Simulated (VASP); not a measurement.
# FeH6C2 (Fm-3m) in VASP: further runs

The runs below take FeH6C2 through single point, with r2SCAN, r2SCAN+U.

Program: VASP 6.6.1. These are calculated values, not measurements. Logs are shortened: lines on timing, memory, paths and dates and some standing lists are left out, and cuts for length are marked.

### 1 The cell of the first run

Symmetry: Fm-3m, No. 225, cubic system. The conventional cell has a = 5.905 Å, b = 5.905 Å, c = 5.905 Å, α = 90.00°, β = 90.00°, γ = 90.00°. H (site symmetry 4mm) has 1 Fe at 1.43 Å within 1.9 Å. Within 1.9 Å of Fe (site symmetry m-3m) lie 6 H at 1.43 Å. Within 2.8 Å of C (site symmetry -43m) lie 12 H at 2.09 Å and 4 Fe at 2.56 Å.

### 2 Single point, r2SCAN

POSCAR reads:

```
FeH6C2
1.0
    0.0000000000      2.9526670000      2.9526670000
    2.9526670000      0.0000000000      2.9526670000
    2.9526670000      2.9526670000      0.0000000000
H Fe C
6 1 2
Direct
    0.7580000000      0.2420000000      0.2420000000
    0.2420000000      0.7580000000      0.2420000000
    0.2420000000      0.7580000000      0.7580000000
    0.7580000000      0.2420000000      0.7580000000
    0.2420000000      0.2420000000      0.7580000000
    0.7580000000      0.7580000000      0.2420000000
    0.0000000000      0.0000000000      0.0000000000
    0.2500000000      0.2500000000      0.2500000000
    0.7500000000      0.7500000000      0.7500000000
```

INCAR.step1 reads:

```
PREC     = Accurate       # precision mode
ENCUT    = 520            # plane-wave cutoff, eV
ISMEAR   = -5             # smearing method
SIGMA    = 0.1            # smearing width, eV
LREAL    = False          # projectors in reciprocal space
LASPH    = True           # aspherical terms in the spheres
NELM     = 100            # most SCF steps
NBANDS   = 21             # bands
GGA      = PE             # functional
ALGO     = Normal         # electronic algorithm
EDIFF    = 1E-4           # SCF threshold, eV
LWAVE    = True           # write WAVECAR
LCHARG   = False          # write CHGCAR
```

INCAR.step2 reads:

```
PREC     = Accurate       # precision mode
ENCUT    = 520            # plane-wave cutoff, eV
EDIFF    = 1E-6           # SCF threshold, eV
ISMEAR   = -5             # smearing method
SIGMA    = 0.1            # smearing width, eV
LREAL    = False          # projectors in reciprocal space
LASPH    = True           # aspherical terms in the spheres
NELM     = 100            # most SCF steps
ALGO     = Normal         # electronic algorithm
ISIF     = 2              # what is computed and relaxed
LWAVE    = False          # write WAVECAR
LCHARG   = True           # write CHGCAR
METAGGA  = R2SCAN         # meta-GGA
LMIXTAU  = True         
LELF     = True           # ELF
LVHAR    = True         
NBANDS   = 21             # bands
ISTART   = 1
```

KPOINTS reads:

```
regular mesh
0
Gamma
  5 5 5
```

Potentials or basis: VASP PAW PBE potentials, release 64 (H, Fe, C).

Run with:

```bash
> cat potpaw_PBE.64/H/POTCAR potpaw_PBE.64/Fe/POTCAR potpaw_PBE.64/C/POTCAR > POTCAR
> cp INCAR.step1 INCAR
> mpirun -np 1 vasp_std > vasp.out
> cp INCAR.step2 INCAR
> mpirun -np 1 vasp_std > vasp.out
```

OUTCAR:

```text
PREC = Accurate
   ENCUT = 520
   EDIFF = 1E-6
   ISMEAR = -5
   LREAL = False
   LASPH = True
   NELM = 100
   ISIF = 2
   METAGGA = R2SCAN
   ISTART = 1

 ion  position               nearest neighbor table
   1  0.758  0.242  0.242-   7 1.43
   2  0.242  0.758  0.242-   7 1.43
   3  0.242  0.758  0.758-   7 1.43
   4  0.758  0.242  0.758-   7 1.43
   5  0.242  0.242  0.758-   7 1.43
   6  0.758  0.758  0.242-   7 1.43
   7  0.000  0.000  0.000-   1 1.43   2 1.43   3 1.43   4 1.43   5 1.43   6 1.43   9 2.56   9 2.56
                             9 2.56   8 2.56   9 2.56   8 2.56   8 2.56   8 2.56
   8  0.250  0.250  0.250-   7 2.56   7 2.56   7 2.56   7 2.56
   9  0.750  0.750  0.750-   7 2.56   7 2.56   7 2.56   7 2.56

  LATTYP: Found a face centered cubic cell.
 ALAT       =     5.9053340000

  Lattice vectors:

 A1 = (   0.0000000000,   2.9526670000,   2.9526670000)
 A2 = (   2.9526670000,   0.0000000000,   2.9526670000)
 A3 = (   2.9526670000,   2.9526670000,   0.0000000000)

Analysis of symmetry for initial positions (statically):
=====================================================================
 Subroutine PRICEL returns:
 Original cell was already a primitive cell.

 Routine SETGRP: Setting up the symmetry group for a
 face centered cubic supercell.

 Subroutine GETGRP returns: Found 48 space group operations
 (whereof 48 operations were pure point group operations)
 out of a pool of 48 trial point group operations.

The static configuration has the point symmetry O_h .

Analysis of symmetry for dynamics (positions and initial velocities):
=====================================================================
 Subroutine PRICEL returns:
 Original cell was already a primitive cell.

 Routine SETGRP: Setting up the symmetry group for a
 face centered cubic supercell.

 Subroutine GETGRP returns: Found 48 space group operations
 (whereof 48 operations were pure point group operations)
 out of a pool of 48 trial point group operations.

The dynamic configuration has the point symmetry O_h .

 Subroutine INISYM returns: Found 48 space group operations
 (whereof 48 operations are pure point group operations),
 and found     1 'primitive' translations

----------------------------------------------------------------------------------------

                                     Primitive cell

  volume of cell :      51.4841

  direct lattice vectors                    reciprocal lattice vectors
     0.000000000  2.952667000  2.952667000    -0.169338432  0.169338432  0.169338432
     2.952667000  0.000000000  2.952667000     0.169338432 -0.169338432  0.169338432
     2.952667000  2.952667000  0.000000000     0.169338432  0.169338432 -0.169338432

  length of vectors
     4.175701717  4.175701717  4.175701717     0.293302768  0.293302768  0.293302768

  position of ions in fractional coordinates (direct lattice)
     0.758000000  0.242000000  0.242000000
     0.242000000  0.758000000  0.242000000
     0.242000000  0.758000000  0.758000000
     0.758000000  0.242000000  0.758000000
     0.242000000  0.242000000  0.758000000
     0.758000000  0.758000000  0.242000000
     0.000000000  0.000000000  0.000000000
     0.250000000  0.250000000  0.250000000
     0.750000000  0.750000000  0.750000000

  ion indices of the primitive-cell ions
   primitive index   ion index
                 1           1
                 2           2
                 3           3
                 4           4
                 5           5
                 6           6
                 7           7
                 8           8
                 9           9

----------------------------------------------------------------------------------------

 KPOINTS: regular mesh

Automatic generation of k-mesh.
 Grid dimensions read from file:
 generate k-points for:    5    5    5

 Generating k-lattice:

  Cartesian coordinates                     Fractional coordinates (reciprocal lattice)
    -0.033867686  0.033867686  0.033867686     0.200000000  0.000000000  0.000000000
     0.033867686 -0.033867686  0.033867686     0.000000000  0.200000000  0.000000000
     0.033867686  0.033867686 -0.033867686     0.000000000  0.000000000  0.200000000

  Length of vectors
     0.058660554  0.058660554  0.058660554

  Shift w.r.t. Gamma in fractional coordinates (k-lattice)
     0.000000000  0.000000000  0.000000000

 TETIRR: Found     24 inequivalent tetrahedra from      750

 Subroutine IBZKPT returns following result:
 ===========================================

 Found     10 irreducible k-points:

 Following reciprocal coordinates:
            Coordinates               Weight
  0.000000  0.000000  0.000000      1.000000
  0.200000  0.000000  0.000000      8.000000
  0.400000  0.000000  0.000000      8.000000
  0.200000  0.200000  0.000000      6.000000
  0.400000  0.200000  0.000000     24.000000
 -0.400000  0.200000  0.000000     24.000000
 -0.200000  0.200000  0.000000     12.000000
  0.400000  0.400000  0.000000      6.000000
 -0.400000  0.400000  0.000000     12.000000
 -0.400000  0.400000  0.200000     24.000000
   k-points           NKPTS =     10   k-points in BZ     NKDIM =     10   number of bands    NBANDS=     21
   number of dos      NEDOS =    301   number of ions     NIONS =      9
   total plane-waves  NPLWV =  32768
   dimension x,y,z NGX =    32 NGY =   32 NGZ =   32
   dimension x,y,z NGXF=    64 NGYF=   64 NGZF=   64
   ions per type =               6   1   2
   NGX,Y,Z   is equivalent  to a cutoff of  12.74, 12.74, 12.74 a.u.
   NGXF,Y,Z  is equivalent  to a cutoff of  25.48, 25.48, 25.48 a.u.
 SYSTEM =  unknown system
   PREC   = accura    normal or accurate (medium, high low for compatibility)
   ISTART =      1    job   : 0-new  1-cont  2-samecut
   ICHARG =      0    charge: 1-file 2-atom 10-const
   ISPIN  =      1    spin polarized calculation?
   LNONCOLLINEAR =      F non collinear calculations
   LSORBIT =      F    spin-orbit coupling
   LASPH  =      T    aspherical Exc in radial PAW
   ENCUT  =  520.0 eV  38.22 Ry    6.18 a.u.   7.76  7.76  7.76*2*pi/ulx,y,z
   NELM   =    100;   NELMIN=  2; NELMDL=  0     # of ELM steps
   EDIFF  = 0.1E-05   stopping-criterion for ELM
   LREAL  =      F    real-space projection
   EDIFFG = 0.1E-04   stopping-criterion for IOM
   NSW    =      0    number of steps for IOM
   IBRION =     -1    ionic relax: 0-MD 1-quasi-New 2-CG
   NFREE  =      0    steps in history (QN), initial steepest desc. (CG)
   ISIF   =      2    stress and relaxation
   ISYM   =      2    0-nonsym 1-usesym 2-fastsym
   POTIM  = 0.5000    time-step for ionic-motion
   TEBEG  =    0.0;   TEEND  =   0.0 temperature during run
   PSTRESS=    0.0 pullay stress
   NELECT =      22.0000    total number of electrons
   NUPDOWN=      -1.0000    fix difference up-down
   EMIN   =  10.00;   EMAX   =-10.00  energy-range for DOS
   EFERMI =   0.00;   METHOD = LEGACY
   ISMEAR =    -5;   SIGMA  =   0.10  broadening in eV -4-tet -1-fermi 0-gaus
   EFERMI_NEDOS =   21; number of points for ismear=-14 and -15
   IALGO  =     38    algorithm
   IMIX   =      4    mixing-type and parameters
     AMIX     =   0.40;   BMIX     =  1.00
     AMIX_MAG =   1.60;   BMIX_MAG =  1.00
  volume/ion in A,a.u.               =       5.72        38.60
  Fermi-wavevector in a.u.,A,eV,Ry     =   1.233080  2.330183 20.687472  1.520486
  Thomas-Fermi vector in A             =   2.367825
   LORBIT       =      0    0 simple, 1 ext, 2 COOP (PROOUT), +10 PAW based schemes
   METAGGA = R2SCAN    functional components
   LHFCALC =     F    Hartree Fock is set to
   AEXX    =    0.0000 exact exchange contribution
   IVDW    =     0    specifies the selected vdW correction
   LEPSILON=     F    determine dielectric tensor
   LRPA    =     F    only Hartree local field effects (RPA)
 non-spin polarized calculation
 Fermi weights with tetrahedron method with Bloechl corrections
  energy-cutoff  :      520.00
  volume of cell :       51.48
 maximum number of plane-waves:      1411
   NGX = 15   NGY = 15   NGZ = 15

 number of electron      22.0000003 magnetization

 Free energy of the ion-electron system (eV)
  ---------------------------------------------------
  ext. energy  EPLUGINS =         0.00000000
  ---------------------------------------------------
  free energy    TOTEN  =       -39.41260300 eV

  energy without entropy =      -39.41260300  energy(sigma->0) =      -39.41260300

 E-fermi :   3.1944     XC(G=0): -11.8390

 val. band max:        3.1898234307   @ k =   0.4000   0.4000   0.0000
 cond. band min:       3.2049859153   @ k =   0.0000   0.0000   0.0000
 fundamental gap:      0.0151624846
 Fermi energy:         3.1944323603

 k-point     1 :       0.0000    0.0000    0.0000
  band No.  band energies     occupation
      1     -11.6438      2.00000
      2      -5.4986      2.00000
      3      -1.8333      2.00000
      4      -1.8333      2.00000
      5      -0.9474      2.00000
      6      -0.9474      2.00000
[... 13 lines left out ...]
     20      11.4851      0.00000
     21      19.9321      0.00000

 k-point     2 :       0.2000    0.0000    0.0000
  band No.  band energies     occupation
      1     -11.1895      2.00000
      2      -6.2026      2.00000
      3      -2.1710      2.00000
      4      -2.1710      2.00000
      5      -1.7413      2.00000
      6      -0.9948      2.00000
[... 13 lines left out ...]
     20      12.7277      0.00000
     21      18.2673      0.00000
[... 151 lines left out ...]
      5      -3.0719      2.00000
      6      -1.3879      2.00000
[... 13 lines left out ...]
     20      16.9231      0.00000
     21      17.0875      0.00000

 k-point    10 :      -0.4000    0.4000    0.2000
  band No.  band energies     occupation
      1      -8.9278      2.00000
      2      -7.7796      2.00000
      3      -5.1288      2.00000
      4      -4.7475      2.00000
      5      -1.9383      2.00000
      6      -1.3329      2.00000
[... 13 lines left out ...]
     20      17.4615      0.00000
     21      17.6290      0.00000

------------------------ aborting loop because EDIFF is reached ----------------------------------------

  FORCE on cell =-STRESS in cart. coord.  units (eV):
  Direction    XX          YY          ZZ          XY          YZ          ZX
  --------------------------------------------------------------------------------------
  -------------------------------------------------------------------------------------
  Total        1.7253098      1.7253098      1.7253098      0.0000000      0.0000000      0.0000000
  in kB       53.6913427     53.6913427     53.6913427      0.0000000      0.0000000      0.0000000
  external PRESSURE =      53.6913427 kB  Pullay stress =       0.0000000 kB

 VOLUME and BASIS-vectors are now :
 -----------------------------------------------------------------------------
  energy-cutoff  :      520.00
  volume of cell :       51.48
      direct lattice vectors                 reciprocal lattice vectors
     0.000000000  2.952667000  2.952667000    -0.169338432  0.169338432  0.169338432
     2.952667000  0.000000000  2.952667000     0.169338432 -0.169338432  0.169338432
     2.952667000  2.952667000  0.000000000     0.169338432  0.169338432 -0.169338432

 POSITION                                       TOTAL-FORCE (eV/Angst)
 -----------------------------------------------------------------------------------
      1.42909      2.95267      2.95267         2.421378     -0.000000      0.000000
      2.95267      1.42909      2.95267        -0.000000      2.421378      0.000000
      4.47624      2.95267      2.95267        -2.421378     -0.000000      0.000000
      2.95267      4.47624      2.95267        -0.000000     -2.421378      0.000000
      2.95267      2.95267      1.42909        -0.000000     -0.000000      2.421378
      2.95267      2.95267      4.47624        -0.000000     -0.000000     -2.421378
      0.00000      0.00000      0.00000        -0.000000     -0.000000      0.000000
      1.47633      1.47633      1.47633        -0.000000     -0.000000      0.000000
      4.42900      4.42900      4.42900        -0.000000     -0.000000     -0.000000
 -----------------------------------------------------------------------------------
    total drift:                                0.000000      0.000000      0.000000

  FREE ENERGIE OF THE ION-ELECTRON SYSTEM (eV)
  ---------------------------------------------------
  free  energy   TOTEN  =       -39.4126030039 eV

  energy  without entropy=      -39.4126030039  energy(sigma->0) =      -39.41260300
```

Run time: 2.1 min. Hardware: 1 thread of Intel Xeon 8259CL, shared host; peak memory 0.19 GiB.

What came out:

```yaml
Free_energy: -39.4126 eV
Pressure: 5.4 GPa
Largest_force: 2.421 eV/Å
Band_gap_on_the_k_mesh: 0.02 eV (least direct gap 1.24 eV)
```

Forces in eV/Å, atoms in the order of the input:
```
H    2.421  0.000  0.000
H    0.000  2.421  0.000
H   -2.421  0.000  0.000
H    0.000 -2.421  0.000
H    0.000  0.000  2.421
H    0.000  0.000 -2.421
Fe   0.000  0.000  0.000
C    0.000  0.000  0.000
C    0.000  0.000  0.000
```

Levels at points of the mesh, in eV from the valence-band top:
```csv
k point,band 8,band 9,band 10,band 11,band 12,band 13,band 14,band 15
"(0.00, 0.00, 0.00)",-2.37,-2.37,-2.37,-1.28,0.02,0.02,0.02,0.95
```

Caveat: the cell stands under pressure; the PAW data sets were made with another functional, which shifts forces and pressure a little; an odd mesh through Γ misses points on the zone boundary, where band edges can lie.

### 3 Single point, r2SCAN

POSCAR is that of step 2.

INCAR.step1 reads:

```
SYSTEM = FeH6C2
ALGO = Normal
EDIFF = 1E-4
ENCUT = 520
GGA = PE
ISMEAR = -5
LASPH = .True.
LCHARG = .False.
LREAL = .False.
LWAVE = .True.
NBANDS = 21
NELECT = 23.0
NELM = 80
PREC = Accurate
SIGMA = 0.1
```

INCAR.step2 reads:

```
SYSTEM = FeH6C2
ALGO = Normal
EDIFF = 1E-7
ENCUT = 520
ISIF = 2
ISMEAR = -5
ISTART = 1
LASPH = .True.
LCHARG = .False.
LMIXTAU = .True.
LREAL = .False.
LWAVE = .False.
METAGGA = R2SCAN
NBANDS = 21
NELECT = 23.0
NELM = 80
PREC = Accurate
SIGMA = 0.1
```

KPOINTS reads:

```
k-points
0
Gamma
  5 5 5
  0 0 0
```

Potentials or basis: VASP PAW PBE potentials, release 64 (H, Fe, C).

Run with:

```bash
> cat potpaw_PBE.64/H/POTCAR potpaw_PBE.64/Fe/POTCAR potpaw_PBE.64/C/POTCAR > POTCAR
> cp INCAR.step1 INCAR
> mpirun -np 1 vasp_std > vasp.out
> cp INCAR.step2 INCAR
> mpirun -np 1 vasp_std > vasp.out
```

It took 2.8 min on 1 thread of Intel Xeon 8259CL, shared host; peak memory 0.18 GiB.

It converged, with:

- Free energy: -35.5312 eV
- Largest force: 2.490 eV/Å

Forces in eV/Å, atoms in the order of the input:
```
H    2.490  0.000  0.000
H    0.000  2.490  0.000
H   -2.490  0.000  0.000
H    0.000 -2.490  0.000
H    0.000  0.000  2.490
H    0.000  0.000 -2.490
Fe   0.000  0.000  0.000
C    0.000  0.000  0.000
C    0.000  0.000  0.000
```

Levels at points of the mesh, in eV from the Fermi level:
```tsv
k point	band 7	band 8	band 9	band 10	band 11	band 12	band 13	band 14	band 15	band 16
(0.00, 0.00, 0.00)	-5.22	-3.72	-3.72	-3.72	-2.35	-0.98	-0.98	-0.98	0.02	0.02
```

Caveat: the k points lie up to 0.37 Å⁻¹ apart, too coarse for converged energies and pressures of a metal; the cell carries a net charge on a neutralising background, which shifts energy and pressure; the cell is charged against a uniform background, so pressure and absolute levels hang on convention; the PAW data sets were made with another functional, which shifts forces and pressure a little; the run has no spin polarisation; tetrahedron occupations give inexact forces and stress in metals.

[end of part 1 of 2]
